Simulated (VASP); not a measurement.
# In (I4/mmm) in VASP: further runs

Aim: see how the results for In move with the level of theory and the settings. Levels: PBE-based screened hybrid with 25 % exact exchange, r2SCAN0, r2SCANh. Tasks: single point.

Program: VASP 6.6.1. These are calculated values, not measurements. Logs are shortened: lines on timing, memory, paths and dates and some standing lists are left out, and cuts for length are marked.

### Step 1. The cell of the first run

Symmetry: I4/mmm, No. 139, tetragonal system. The conventional cell has a = 3.251 Å, b = 3.251 Å, c = 4.947 Å, α = 90.00°, β = 90.00°, γ = 90.00°. In (site symmetry 4/mmm) has 12 In at 3.25 to 3.38 Å within 4.3 Å.

### Step 2. Single point, PBE-based screened hybrid with 25 % exact exchange

Contents of POSCAR:

```
In
1.0
   -1.6254700000      1.6254700000      2.4737000000
    1.6254700000     -1.6254700000      2.4737000000
    1.6254700000      1.6254700000     -2.4737000000
In
1
Direct
    0.0000000000      0.0000000000      0.0000000000
```

Contents of INCAR.step1:

```
SYSTEM = In
PREC = Accurate
ENCUT = 520
EDIFF = 1E-5
ISMEAR = -1
SIGMA = 0.05
LREAL = .FALSE.
LASPH = .TRUE.
NELM = 100
ALGO = Normal
ISIF = 2
LWAVE = .TRUE.
LCHARG = .FALSE.
GGA = PE
NBANDS = 12
```

Contents of INCAR.step2:

```
SYSTEM = In
PREC = Accurate
ENCUT = 520
EDIFF = 1E-6
ISMEAR = -1
SIGMA = 0.05
LREAL = .FALSE.
LASPH = .TRUE.
NELM = 100
ALGO = Normal
ISIF = 2
LWAVE = .FALSE.
LCHARG = .FALSE.
GGA = PE
LHFCALC = .TRUE.
AEXX = 0.25
HFSCREEN = 0.3
PRECFOCK = Normal
ISTART = 1
NBANDS = 12
```

Contents of KPOINTS:

```
Automatic mesh
0
G
  6 6 6
  0 0 0
```

Potentials or basis: VASP PAW PBE potentials, release 64 (In_d).

Started as:

```sh
cat potpaw_PBE.64/In_d/POTCAR > POTCAR
cp INCAR.step1 INCAR
mpirun -np 1 vasp_std > vasp.out
cp INCAR.step2 INCAR
mpirun -np 1 vasp_std > vasp.out
```

OUTCAR:

```text
SYSTEM = In
   PREC = Accurate
   ENCUT = 520
   EDIFF = 1E-6
   ISMEAR = -1
   LREAL = .FALSE.
   LASPH = .TRUE.
   NELM = 100
   ISIF = 2
   GGA = PE
   LHFCALC = .TRUE.
   AEXX = 0.25
   HFSCREEN = 0.3
   PRECFOCK = Normal
   ISTART = 1

 ion  position               nearest neighbor table
   1  0.000  0.000  0.000-

  LATTYP: Found a body centered tetragonal cell.
 ALAT       =     3.2509400000
 C/A-ratio  =     1.5218367611

  Lattice vectors:

 A1 = (  -1.6254700000,   1.6254700000,   2.4737000000)
 A2 = (   1.6254700000,  -1.6254700000,   2.4737000000)
 A3 = (   1.6254700000,   1.6254700000,  -2.4737000000)

Analysis of symmetry for initial positions (statically):
=====================================================================
 Subroutine PRICEL returns:
 Original cell was already a primitive cell.

 Routine SETGRP: Setting up the symmetry group for a
 body centered tetragonal supercell.

 Subroutine GETGRP returns: Found 16 space group operations
 (whereof 16 operations were pure point group operations)
 out of a pool of 16 trial point group operations.

The static configuration has the point symmetry D_4h.

Analysis of symmetry for dynamics (positions and initial velocities):
=====================================================================
 Subroutine PRICEL returns:
 Original cell was already a primitive cell.

 Routine SETGRP: Setting up the symmetry group for a
 body centered tetragonal supercell.

 Subroutine GETGRP returns: Found 16 space group operations
 (whereof 16 operations were pure point group operations)
 out of a pool of 16 trial point group operations.

The dynamic configuration has the point symmetry D_4h.

 Subroutine INISYM returns: Found 16 space group operations
 (whereof 16 operations are pure point group operations),
 and found     1 'primitive' translations

----------------------------------------------------------------------------------------

                                     Primitive cell

  volume of cell :      26.1436

  direct lattice vectors                    reciprocal lattice vectors
    -1.625470000  1.625470000  2.473700000     0.000000000  0.307603339  0.202126369
     1.625470000 -1.625470000  2.473700000     0.307603339  0.000000000  0.202126369
     1.625470000  1.625470000 -2.473700000     0.307603339  0.307603339  0.000000000

  length of vectors
     3.376906444  3.376906444  3.376906444     0.368069129  0.368069129  0.435016814

  position of ions in fractional coordinates (direct lattice)
     0.000000000  0.000000000  0.000000000

  ion indices of the primitive-cell ions
   primitive index   ion index
                 1           1

----------------------------------------------------------------------------------------

 KPOINTS: Automatic mesh

Automatic generation of k-mesh.
 Grid dimensions read from file:
 generate k-points for:    6    6    6

 Generating k-lattice:

  Cartesian coordinates                     Fractional coordinates (reciprocal lattice)
     0.000000000  0.051267223  0.033687728     0.166666667  0.000000000  0.000000000
     0.051267223  0.000000000  0.033687728     0.000000000  0.166666667  0.000000000
     0.051267223  0.051267223  0.000000000     0.000000000  0.000000000  0.166666667

  Length of vectors
     0.061344855  0.061344855  0.072502802

  Shift w.r.t. Gamma in fractional coordinates (k-lattice)
     0.000000000  0.000000000  0.000000000

 Subroutine IBZKPT returns following result:
 ===========================================

 Found     30 irreducible k-points:

 Following reciprocal coordinates:
            Coordinates               Weight
  0.000000  0.000000  0.000000      1.000000
  0.166667  0.000000 -0.000000      8.000000
  0.333333  0.000000  0.000000      8.000000
  0.500000  0.000000 -0.000000      4.000000
  0.166667  0.166667 -0.000000      8.000000
  0.333333  0.166667 -0.000000     16.000000
[... 16 lines left out ...]
 -0.333333 -0.333333  0.166667      8.000000
 -0.166667 -0.333333  0.166667      8.000000
 [... further k-points ...]
   k-points           NKPTS =     30   k-points in BZ     NKDIM =    216   number of bands    NBANDS=     12
   number of dos      NEDOS =    301   number of ions     NIONS =      1
   total plane-waves  NPLWV =  21952
   dimension x,y,z NGX =    28 NGY =   28 NGZ =   28
   dimension x,y,z NGXF=    56 NGYF=   56 NGZF=   56
   ions per type =               1
   NGX,Y,Z   is equivalent  to a cutoff of  13.78, 13.78, 13.78 a.u.
   NGXF,Y,Z  is equivalent  to a cutoff of  27.57, 27.57, 27.57 a.u.
 SYSTEM =  In
   PREC   = accura    normal or accurate (medium, high low for compatibility)
   ISTART =      1    job   : 0-new  1-cont  2-samecut
   ICHARG =      0    charge: 1-file 2-atom 10-const
   ISPIN  =      1    spin polarized calculation?
   LNONCOLLINEAR =      F non collinear calculations
   LSORBIT =      F    spin-orbit coupling
   LASPH  =      T    aspherical Exc in radial PAW
   ENCUT  =  520.0 eV  38.22 Ry    6.18 a.u.   6.28  6.28  6.28*2*pi/ulx,y,z
   NELM   =    100;   NELMIN=  2; NELMDL=  0     # of ELM steps
   EDIFF  = 0.1E-05   stopping-criterion for ELM
   LREAL  =      F    real-space projection
   EDIFFG = 0.1E-04   stopping-criterion for IOM
   NSW    =      0    number of steps for IOM
   IBRION =     -1    ionic relax: 0-MD 1-quasi-New 2-CG
   NFREE  =      0    steps in history (QN), initial steepest desc. (CG)
   ISIF   =      2    stress and relaxation
   ISYM   =      3    0-nonsym 1-usesym 2-fastsym
   POTIM  = 0.5000    time-step for ionic-motion
   TEBEG  =    0.0;   TEEND  =   0.0 temperature during run
   PSTRESS=    0.0 pullay stress
   NELECT =      13.0000    total number of electrons
   NUPDOWN=      -1.0000    fix difference up-down
   EMIN   =  10.00;   EMAX   =-10.00  energy-range for DOS
   EFERMI =   0.00;   METHOD = LEGACY
   ISMEAR =    -1;   SIGMA  =   0.05  broadening in eV -4-tet -1-fermi 0-gaus
   EFERMI_NEDOS =   21; number of points for ismear=-14 and -15
   IALGO  =     38    algorithm
   IMIX   =      1    mixing-type and parameters
     AMIX     =   0.40;   BMIX     =  1.00
     AMIX_MAG =   1.60;   BMIX_MAG =  1.00
  volume/ion in A,a.u.               =      26.14       176.43
  Fermi-wavevector in a.u.,A,eV,Ry     =   1.296983  2.450943 22.887245  1.682165
  Thomas-Fermi vector in A             =   2.428405
   LORBIT       =      0    0 simple, 1 ext, 2 COOP (PROOUT), +10 PAW based schemes
   GGA     = PE    functional components
   LHFCALC =     T    Hartree Fock is set to
   PRECFOCK=normal    Normal, Fast or Accurate (Low or Medium for compatibility)
   ENCUT4O =  -1.0   cutoff for four orbital integrals eV
   NKREDX  =     1    reduce k-point grid by
   NKREDY  =     1    reduce k-point grid by
   NKREDZ  =     1    reduce k-point grid by
   AEXX    =    0.2500 exact exchange contribution
   HFSCREEN=    0.3000 screening length (either q_TF or 0.3 A-1)
   HFSCREENC=   0.3000 screening length for correlation (either q_TF or 0.3 A-1)
   ENCUTFOCK=  -1.0 apply spherical cutoff to Coloumb kernel
   IVDW    =     0    specifies the selected vdW correction
   LEPSILON=     F    determine dielectric tensor
   LRPA    =     F    only Hartree local field effects (RPA)
 non-spin polarized calculation
  energy-cutoff  :      520.00
  volume of cell :       26.14
 maximum number of plane-waves:       720
 NGX is ok and might be reduce to    28

 number of electron      13.0000006 magnetization

 Free energy of the ion-electron system (eV)
  ---------------------------------------------------
  ext. energy  EPLUGINS =         0.00000000
  ---------------------------------------------------
  free energy    TOTEN  =        -2.86284059 eV

  energy without entropy =       -2.85735298  energy(sigma->0) =       -2.86009679

 E-fermi :   7.3962     XC(G=0):  -8.6386

 val. band max:        7.3638867894   @ k =   0.3333   0.3333   0.0000
 cond. band min:       7.3969990231   @ k =  -0.3333   0.5000   0.3333
 fundamental gap:      0.0331122337
 Fermi energy:         7.3961965510

 k-point     1 :       0.0000    0.0000    0.0000
  band No.  band energies     occupation
      1      -9.1022      2.00000
      2      -8.9950      2.00000
      3      -8.9950      2.00000
      4      -8.9127      2.00000
      5      -8.8029      2.00000
      6      -3.1012      2.00000
      7      18.8317      0.00000
      8      18.8317      0.00000
      9      19.0265      0.00000
     10      19.6798      0.00000
     11      22.1125      0.00000
     12      22.2326      0.00000

 k-point     2 :       0.1667    0.0000   -0.0000
  band No.  band energies     occupation
      1      -9.0716      2.00000
      2      -9.0032      2.00000
      3      -8.9594      2.00000
      4      -8.8890      2.00000
      5      -8.8135      2.00000
      6      -2.4113      2.00000
      7      13.9104      0.00000
      8      17.7232      0.00000
      9      18.2055      0.00000
     10      19.4587      0.00000
     11      21.5893      0.00000
     12      23.7602      0.00000

 k-point     3 :       0.3333    0.0000    0.0000
  band No.  band energies     occupation
      1      -9.0771      2.00000
      2      -9.0456      2.00000
      3      -8.9554      2.00000
      4      -8.7653      2.00000
      5      -8.7598      2.00000
      6      -0.2998      2.00000
      7       8.1370      0.00000
      8      16.2471      0.00000
      9      17.5651      0.00000
     10      19.2994      0.00000
     11      20.0016      0.00000
     12      22.2641      0.00000
[... 286 lines left out ...]
 k-point    23 :      -0.3333   -0.3333    0.1667
  band No.  band energies     occupation
      1      -9.1022      2.00000
      2      -9.0349      2.00000
      3      -8.8757      2.00000
      4      -8.7697      2.00000
      5      -8.7561      2.00000
      6       1.2488      2.00000
      7       9.7285      0.00000
      8      10.3335      0.00000
      9      11.8469      0.00000
     10      20.6848      0.00000
     11      20.8607      0.00000
     12      23.7783      0.00000

 k-point    24 :      -0.1667   -0.3333    0.1667
  band No.  band energies     occupation
      1      -9.1422      2.00000
      2      -9.0077      2.00000
      3      -8.8768      2.00000
      4      -8.8522      2.00000
      5      -8.7382      2.00000
      6      -0.7183      2.00000
      7      10.7613      0.00000
      8      13.9019      0.00000
      9      15.1611      0.00000
     10      17.5409      0.00000
     11      21.1944      0.00000
     12      24.5461      0.00000

 [... further k-points ...]
[... 5 lines left out ...]
  --------------------------------------------------------------------------------------
  -------------------------------------------------------------------------------------
  Total        0.0881575      0.0881575     -0.1299831      0.0000000      0.0000000      0.0000000
  in kB        5.4026282      5.4026282     -7.9658587      0.0000000      0.0000000      0.0000000
  external PRESSURE =       0.9464659 kB  Pullay stress =       0.0000000 kB

 VOLUME and BASIS-vectors are now :
 -----------------------------------------------------------------------------
  energy-cutoff  :      520.00
  volume of cell :       26.14
      direct lattice vectors                 reciprocal lattice vectors
    -1.625470000  1.625470000  2.473700000     0.000000000  0.307603339  0.202126369
     1.625470000 -1.625470000  2.473700000     0.307603339  0.000000000  0.202126369
     1.625470000  1.625470000 -2.473700000     0.307603339  0.307603339  0.000000000

 POSITION                                       TOTAL-FORCE (eV/Angst)
 -----------------------------------------------------------------------------------
      0.00000      0.00000      0.00000         0.000000      0.000000     -0.000000
 -----------------------------------------------------------------------------------
    total drift:                                0.000000     -0.000001     -0.000002

  FREE ENERGIE OF THE ION-ELECTRON SYSTEM (eV)
  ---------------------------------------------------
  free  energy   TOTEN  =        -2.8628405902 eV

  energy  without entropy=       -2.8573529820  energy(sigma->0) =       -2.86009679
```

It took 76 min on 1 thread of AMD EPYC, shared host; peak memory 0.24 GiB.

What came out:

```yaml
Free_energy: -2.8628 eV
Pressure: 0.1 GPa
Band_gap_on_the_k_mesh: zero (an odd number of electrons rules out a gap without spin polarisation)
```

Levels at points of the mesh, in eV from the Fermi level:
| k point | band 4 | band 5 | band 6 | band 7 | band 8 | band 9 |
| --- | --- | --- | --- | --- | --- | --- |
| (0.00, 0.00, 0.00) | -16.31 | -16.20 | -10.50 | 11.44 | 11.44 | 11.63 |
| (0.50, 0.00, 0.00) | -16.11 | -16.08 | -4.59 | -3.64 | 8.27 | 9.99 |
| (0.50, 0.50, 0.00) | -16.10 | -16.01 | -2.08 | -1.56 | 3.97 | 4.44 |
| (0.50, 0.50, 0.50) | -16.07 | -16.07 | -3.02 | -2.85 | 5.25 | 5.25 |

Caveat: the k points lie up to 0.39 Å⁻¹ apart, too coarse for converged energies and pressures of a metal; the PAW data sets were made with another functional, which shifts forces and pressure a little; spin-orbit coupling is left out, which moves the levels of the heavy elements.

### Step 3. Single point, r2SCAN0

POSCAR is that of step 2.

Contents of INCAR.step1:

```
ALGO = Normal
EDIFF = 1E-5
ENCUT = 520
GGA = PE
ISIF = 2
ISMEAR = -1
LASPH = True
LCHARG = False
LREAL = False
LWAVE = True
NBANDS = 12
NELM = 80
PREC = Accurate
SIGMA = 0.05
```

Contents of INCAR.step2:

```
AEXX = 0.25
ALGO = Normal
EDIFF = 1E-6
ENCUT = 520
ISIF = 2
ISMEAR = -1
ISTART = 1
LASPH = True
LCHARG = False
LHFCALC = True
LMIXTAU = True
LREAL = False
LWAVE = False
METAGGA = R2SCAN
NBANDS = 12
NELM = 80
PREC = Accurate
PRECFOCK = Normal
SIGMA = 0.05
```

Contents of KPOINTS:

```
k-points
0
Gamma
  6 6 6
```

Potentials or basis: VASP PAW PBE potentials, release 64 (In_d).

Started as:

```sh
cat potpaw_PBE.64/In_d/POTCAR > POTCAR
cp INCAR.step1 INCAR
mpirun -np 1 vasp_std > vasp.out
cp INCAR.step2 INCAR
mpirun -np 1 vasp_std > vasp.out
```

Run time: 41 min. Hardware: 1 thread of Intel Xeon Platinum 8259CL at 2.50GHz (Skylake/Cascade Lake), shared host; peak memory 0.17 GiB.

It converged, with:

```yaml
Free_energy: -18.3432 eV
Pressure: -0.6 GPa
Band_gap_on_the_k_mesh: zero (an odd number of electrons rules out a gap without spin polarisation)
```

Stress tensor (GPa, compression positive):
```
-1.70  0.00  0.00
 0.00 -1.70  0.00
 0.00  0.00  1.54
```

Levels at points of the mesh, in eV from the Fermi level:
| k point | band 3 | band 4 | band 5 | band 6 | band 7 | band 8 | band 9 | band 10 |
| --- | --- | --- | --- | --- | --- | --- | --- | --- |
| (0.00, 0.00, 0.00) | -17.33 | -17.24 | -17.14 | -11.51 | 12.48 | 12.48 | 12.72 | 13.30 |
| (0.50, 0.00, 0.00) | -17.32 | -17.04 | -17.00 | -5.22 | -4.30 | 9.16 | 10.98 | 12.91 |
| (0.50, 0.50, 0.00) | -17.04 | -17.02 | -16.93 | -2.60 | -1.79 | 4.62 | 5.15 | 8.49 |
| (0.50, 0.50, 0.50) | -17.03 | -16.99 | -16.99 | -3.56 | -3.53 | 5.98 | 5.98 | 9.40 |

Caveat: the k points lie up to 0.39 Å⁻¹ apart, too coarse for converged energies and pressures of a metal; the PAW data sets were made with another functional, which shifts forces and pressure a little; spin-orbit coupling is left out, which moves the levels of the heavy elements.

### Step 4. Single point, r2SCANh

POSCAR is that of step 3.

Contents of INCAR.step1:

```
  ALGO = Normal
  EDIFF = 1E-5
  ENCUT = 520
  GGA = PE
  ISIF = 2
  ISMEAR = -1
  LASPH = T
  LCHARG = F
  LREAL = F
  LWAVE = T
  NBANDS = 12
  NELM = 100
  PREC = Accurate
  SIGMA = 0.05
```

Contents of INCAR.step2:

```
  AEXX = 0.1
  ALGO = Normal
  EDIFF = 1E-6
  ENCUT = 520
  ISIF = 2
  ISMEAR = -1
  ISTART = 1
  LASPH = T
  LCHARG = F
  LHFCALC = T
  LMIXTAU = T
  LREAL = F
  LWAVE = F
  METAGGA = R2SCAN
  NBANDS = 12
  NELM = 100
  PREC = Accurate
  PRECFOCK = Normal
  SIGMA = 0.05
```

KPOINTS is that of step 3.

Started as:

```sh
cat potpaw_PBE.64/In_d/POTCAR > POTCAR
cp INCAR.step1 INCAR
mpirun -np 1 vasp_std > vasp.out
cp INCAR.step2 INCAR
mpirun -np 1 vasp_std > vasp.out
```

Wall time 45 min (1 thread of Intel Xeon Platinum 8259CL at 2.50GHz (Skylake/Cascade Lake), shared host); peak memory 0.17 GiB.

The run converged. Its results:

- Free energy: -20.8995 eV
- Pressure: -1.2 GPa
- Band gap on the k mesh: zero (an odd number of electrons rules out a gap without spin polarisation)

Stress tensor (GPa, compression positive):
```
 0.27  0.00  0.00
 0.00  0.27  0.00
 0.00  0.00 -4.02
```

Levels at points of the mesh, in eV from the Fermi level:
| k point | band 4 | band 5 | band 6 | band 7 | band 8 | band 9 |
| --- | --- | --- | --- | --- | --- | --- |
| (0.00, 0.00, 0.00) | -15.93 | -15.80 | -10.57 | 11.76 | 11.76 | 12.00 |
| (0.50, 0.00, 0.00) | -15.72 | -15.68 | -4.70 | -3.82 | 8.52 | 10.28 |
| (0.50, 0.50, 0.00) | -15.70 | -15.60 | -2.32 | -1.58 | 4.11 | 4.65 |
| (0.50, 0.50, 0.50) | -15.67 | -15.67 | -3.06 | -3.04 | 5.45 | 5.45 |

Caveat: the k points lie up to 0.39 Å⁻¹ apart, too coarse for converged energies and pressures of a metal; the PAW data sets were made with another functional, which shifts forces and pressure a little; spin-orbit coupling is left out, which moves the levels of the heavy elements.

### Step 5. The runs side by side

| level | share of exact exchange | screening parameter | gap on the mesh (eV) | pressure (GPa) |
| --- | --- | --- | --- | --- |
| PBE-based screened hybrid with 25 % exact exchange | 0.25 | 0.3 1/Å | none | 0.1 |
| r2SCAN0 | 0.25 | - | none | -0.6 |
| r2SCANh | 0.1 | - | none | -1.2 |

Alike in all rows: task single point; potentials or basis VASP PAW PBE potentials, release 64 (In_d); no spin polarisation; cell as given; k mesh 6 × 6 × 6; cutoff (eV) 520; smearing fermi-dirac 0.05 eV.

Caveats: all runs use coarse meshes; the PAW data sets were made with another functional, which shifts forces and pressure a little; spin-orbit coupling is left out, which moves the levels of the heavy elements.

Total energies depend on the potentials used, so only differences within one code and one set of settings carry meaning.

The gap in the log of VASP goes by the Fermi energy; the results here count the filled bands.